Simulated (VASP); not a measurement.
# CmSe2 (Fm-3m) in VASP: further runs, part 2 of 3

VASP 6.6.1. The steps go on from the part before.

### Step 3. Single point, LDA+U, collinear spin (26.25 Å³/atom)

This run uses another cell than the first one, of 26.25 Å³/atom.

The input, INCAR:

```
SYSTEM = CmSe2
PREC = Accurate
ENCUT = 500
EDIFF = 1E-6
ISMEAR = 0
SIGMA = 0.05
LREAL = .FALSE.
LASPH = .TRUE.
NELM = 200
ALGO = Normal
ISIF = 2
LWAVE = .FALSE.
LCHARG = .TRUE.
ISPIN = 2
MAGMOM = 7.49 -0.09 -0.09
LORBIT = 11
LMAXMIX = 6
LDAU = .TRUE.
LDAUTYPE = 2
LDAUL = 3 -1
LDAUU = 6 0
LDAUJ = 0 0
LDAUPRINT = 1
GGA = CA
LELF = .TRUE.
LVHAR = .TRUE.
NBANDS = 26
GGA_COMPAT = .FALSE.
```

The input, KPOINTS:

```
Automatic mesh
0
G
  4 4 4
  0 0 0
```

The input, POSCAR:

```
CmSe2
1.0
    0.0000000000      3.4019432401      3.4019432401
    3.4019432401      0.0000000000      3.4019432401
    3.4019432401      3.4019432401      0.0000000000
Cm Se
1 2
Direct
    0.0000000000      0.0000000000      0.0000000000
    0.2500000000      0.2500000000      0.2500000000
    0.7500000000      0.7500000000      0.7500000000
```

Potentials or basis: VASP PAW LDA potentials, release 64 (Cm, Se).

Run with:

```
> cat potpaw_LDA.64/Cm/POTCAR potpaw_LDA.64/Se/POTCAR > POTCAR
> mpirun -np 1 vasp_std > vasp.out
```

OUTCAR:

```text
SYSTEM = CmSe2
   PREC = Accurate
   ENCUT = 500
   EDIFF = 1E-6
   ISMEAR = 0
   LREAL = .FALSE.
   LASPH = .TRUE.
   NELM = 200
   ISIF = 2
   ISPIN = 2
   LORBIT = 11
   GGA = CA

 ion  position               nearest neighbor table
   1  0.000  0.000  0.000-   3 2.95   3 2.95   3 2.95   2 2.95   3 2.95   2 2.95   2 2.95   2 2.95

   2  0.250  0.250  0.250-   1 2.95   1 2.95   1 2.95   1 2.95
   3  0.750  0.750  0.750-   1 2.95   1 2.95   1 2.95   1 2.95

  LATTYP: Found a face centered cubic cell.
 ALAT       =     6.8038864802

  Lattice vectors:

 A1 = (   0.0000000000,   3.4019432401,   3.4019432401)
 A2 = (   3.4019432401,   0.0000000000,   3.4019432401)
 A3 = (   3.4019432401,   3.4019432401,   0.0000000000)

Analysis of symmetry for initial positions (statically):
=====================================================================
 Subroutine PRICEL returns:
 Original cell was already a primitive cell.

 Routine SETGRP: Setting up the symmetry group for a
 face centered cubic supercell.

 Subroutine GETGRP returns: Found 48 space group operations
 (whereof 48 operations were pure point group operations)
 out of a pool of 48 trial point group operations.

The static configuration has the point symmetry O_h .

Analysis of symmetry for dynamics (positions and initial velocities):
=====================================================================
 Subroutine PRICEL returns:
 Original cell was already a primitive cell.

 Routine SETGRP: Setting up the symmetry group for a
 face centered cubic supercell.

 Subroutine GETGRP returns: Found 48 space group operations
 (whereof 48 operations were pure point group operations)
 out of a pool of 48 trial point group operations.

The dynamic configuration has the point symmetry O_h .

Analysis of structural, dynamic, and magnetic symmetry:
=====================================================================
 Subroutine PRICEL returns:
 Original cell was already a primitive cell.

 Routine SETGRP: Setting up the symmetry group for a
 face centered cubic supercell.

 Subroutine GETGRP returns: Found 48 space group operations
 (whereof 48 operations were pure point group operations)
 out of a pool of 48 trial point group operations.

The overall configuration has the point symmetry O_h .

 Subroutine INISYM returns: Found 48 space group operations
[... 153 lines left out ...]
  o =  0.0097  v =  0.0000  0.0000  0.0000  0.0000  0.0000  0.0000  0.0000 -0.0084 -0.0000 -0.0065  0.0028 -0.6123  0.0000  0.7905      0.0000  0.0000  0.0000  0.0000  0.0000  0.0000  0.0000  0.0000  0.0000  0.0000  0.0000  0.0000  0.0000  0.0000
  o =  0.0097  v =  0.0000  0.0000  0.0000  0.0000  0.0000  0.0000  0.0000  0.7905 -0.0000  0.6123  0.0127 -0.0065  0.0000  0.0083      0.0000  0.0000  0.0000  0.0000  0.0000  0.0000  0.0000  0.0000  0.0000  0.0000  0.0000  0.0000  0.0000  0.0000
  o =  0.0097  v =  0.0000  0.0000  0.0000  0.0000  0.0000  0.0000  0.0000 -0.0101  0.0000 -0.0078  0.9999  0.0018 -0.0000 -0.0023      0.0000  0.0000  0.0000  0.0000  0.0000  0.0000  0.0000  0.0000  0.0000  0.0000  0.0000  0.0000  0.0000  0.0000
  o =  0.0375  v =  0.0000  0.0000  0.0000  0.0000  0.0000  0.0000  0.0000  0.0000  1.0000  0.0000 -0.0000 -0.0000  0.0000 -0.0000      0.0000  0.0000  0.0000  0.0000  0.0000  0.0000  0.0000  0.0000  0.0000  0.0000  0.0000  0.0000  0.0000  0.0000
  o =  0.9938  v =  0.0000  0.0000 -0.0000 -0.9780  0.1279  0.0000 -0.1651  0.0000  0.0000  0.0000  0.0000  0.0000  0.0000  0.0000      0.0000  0.0000  0.0000  0.0000  0.0000  0.0000  0.0000  0.0000  0.0000  0.0000  0.0000  0.0000  0.0000  0.0000
  o =  0.9938  v = -0.7906  0.0000 -0.6124  0.0000  0.0000 -0.0000 -0.0000  0.0000  0.0000  0.0000  0.0000  0.0000  0.0000  0.0000      0.0000  0.0000  0.0000  0.0000  0.0000  0.0000  0.0000  0.0000  0.0000  0.0000  0.0000  0.0000  0.0000  0.0000
  o =  0.9938  v =  0.0000 -0.0000  0.0000  0.2088  0.5989  0.0000 -0.7731  0.0000  0.0000  0.0000  0.0000  0.0000  0.0000  0.0000      0.0000  0.0000  0.0000  0.0000  0.0000  0.0000  0.0000  0.0000  0.0000  0.0000  0.0000  0.0000  0.0000  0.0000
  o =  0.9955  v = -0.6124 -0.0000  0.7906 -0.0000 -0.0000  0.0000  0.0000  0.0000  0.0000  0.0000  0.0000  0.0000  0.0000  0.0000      0.0000  0.0000  0.0000  0.0000  0.0000  0.0000  0.0000  0.0000  0.0000  0.0000  0.0000  0.0000  0.0000  0.0000
  o =  0.9955  v =  0.0000  0.0000 -0.0000  0.0000 -0.2962  0.9272 -0.2294  0.0000  0.0000  0.0000  0.0000  0.0000  0.0000  0.0000      0.0000  0.0000  0.0000  0.0000  0.0000  0.0000  0.0000  0.0000  0.0000  0.0000  0.0000  0.0000  0.0000  0.0000
  o =  0.9955  v =  0.0000  0.0000  0.0000 -0.0000 -0.7330 -0.3747 -0.5678  0.0000  0.0000  0.0000  0.0000  0.0000  0.0000  0.0000      0.0000  0.0000  0.0000  0.0000  0.0000  0.0000  0.0000  0.0000  0.0000  0.0000  0.0000  0.0000  0.0000  0.0000
  o =  1.0034  v =  0.0000 -1.0000 -0.0000 -0.0000 -0.0000  0.0000  0.0000  0.0000  0.0000  0.0000  0.0000  0.0000  0.0000  0.0000      0.0000  0.0000  0.0000  0.0000  0.0000  0.0000  0.0000  0.0000  0.0000  0.0000  0.0000  0.0000  0.0000  0.0000

 number of electron      30.0000001 magnetization       6.8769760

 Free energy of the ion-electron system (eV)
  ---------------------------------------------------
  ext. energy  EPLUGINS =         0.00000000
  ---------------------------------------------------
  free energy    TOTEN  =       -29.32853509 eV

  energy without entropy =      -29.32494405  energy(sigma->0) =      -29.32673957

 E-fermi :   5.2580     XC(G=0): -10.1973

 val. band max:        5.2198159428   @ k =   0.0000   0.0000   0.0000
 cond. band min:       5.2662082362   @ k =   0.2500   0.2500   0.0000
 fundamental gap:      0.0463922933
 Fermi energy:         5.2580041094

 spin component 1

 k-point     1 :       0.0000    0.0000    0.0000
  band No.  band energies     occupation
      1     -45.7965      1.00000
      2     -15.8544      1.00000
      3     -15.8544      1.00000
      4     -15.8544      1.00000
      5      -8.0130      1.00000
      6      -5.8395      1.00000
[... 221 lines left out ...]
     25      12.2919      0.00000
     26      13.1811      0.00000
 Fermi energy:         5.2580041094

 spin component 2

 k-point     1 :       0.0000    0.0000    0.0000
  band No.  band energies     occupation
      1     -42.4384      1.00000
      2     -13.4430      1.00000
      3     -13.4430      1.00000
      4     -13.4430      1.00000
      5      -8.0102      1.00000
      6      -5.7690      1.00000
[... 221 lines left out ...]
     25      13.2140      0.00000
     26      13.9110      0.00000

------------------------ aborting loop because EDIFF is reached ----------------------------------------

  FORCE on cell =-STRESS in cart. coord.  units (eV):
  Direction    XX          YY          ZZ          XY          YZ          ZX
  --------------------------------------------------------------------------------------
  -------------------------------------------------------------------------------------
  Total       -0.0341867     -0.0341867     -0.0341867      0.0000000      0.0000000     -0.0000000
  in kB       -0.6955948     -0.6955948     -0.6955948      0.0000000      0.0000000     -0.0000000
  external PRESSURE =      -0.6955948 kB  Pullay stress =       0.0000000 kB

 VOLUME and BASIS-vectors are now :
 -----------------------------------------------------------------------------
  energy-cutoff  :      500.00
  volume of cell :       78.74
      direct lattice vectors                 reciprocal lattice vectors
     0.000000000  3.401943240  3.401943240    -0.146974821  0.146974821  0.146974821
     3.401943240  0.000000000  3.401943240     0.146974821 -0.146974821  0.146974821
     3.401943240  3.401943240  0.000000000     0.146974821  0.146974821 -0.146974821

 POSITION                                       TOTAL-FORCE (eV/Angst)
 -----------------------------------------------------------------------------------
      0.00000      0.00000      0.00000         0.000000      0.000000     -0.000000
      1.70097      1.70097      1.70097         0.000000     -0.000000     -0.000000
      5.10291      5.10291      5.10291        -0.000000      0.000000      0.000000
 -----------------------------------------------------------------------------------
    total drift:                               -0.000000      0.000000      0.000000

  FREE ENERGIE OF THE ION-ELECTRON SYSTEM (eV)
  ---------------------------------------------------
  free  energy   TOTEN  =       -29.3285350858 eV

  energy  without entropy=      -29.3249440480  energy(sigma->0) =      -29.32673957

 total charge

# of ion       s       p       d       f       tot
--------------------------------------------------
    1        2.160   6.215   0.735   7.039  16.149
    2        1.474   2.366   0.023   0.000   3.862
    3        1.474   2.366   0.023   0.000   3.862
--------------------------------------------------
tot          5.107  10.946   0.781   7.039  23.874

 magnetization (x)

# of ion       s       p       d       f       tot
--------------------------------------------------
    1        0.018  -0.151   0.092   6.869   6.828
    2       -0.001  -0.070   0.003   0.000  -0.069
    3       -0.001  -0.070   0.003   0.000  -0.069
--------------------------------------------------
tot          0.015  -0.291   0.097   6.869   6.690
```

Run time: 2 min. Hardware: 1 thread of Intel Xeon 8259CL, shared host; peak memory 0.22 GiB.

Results:

```yaml
Free_energy: -29.3285 eV
Pressure: -0.1 GPa
Net_moment: 6.88 μB per cell
Site_moments: Cm +6.83; Se -0.07 μB
Valence_electrons_inside_the_program's_atomic_spheres: Cm 16.15; Se 3.86
```

Eigenvalues of the final occupation matrices:
```tsv
site	spin	trace	eigenvalues
site 1 f	1	6.97	0.99 0.99 0.99 1.00 1.00 1.00 1.00
site 1 f	2	0.09	0.01 0.01 0.01 0.01 0.01 0.01 0.04
```

Caveat: the k points lie up to 0.40 Å⁻¹ apart; the magnetic or orbital state may not be the lowest; spin-orbit coupling is left out, which moves the levels of the heavy elements.

[end of part 2 of 3]
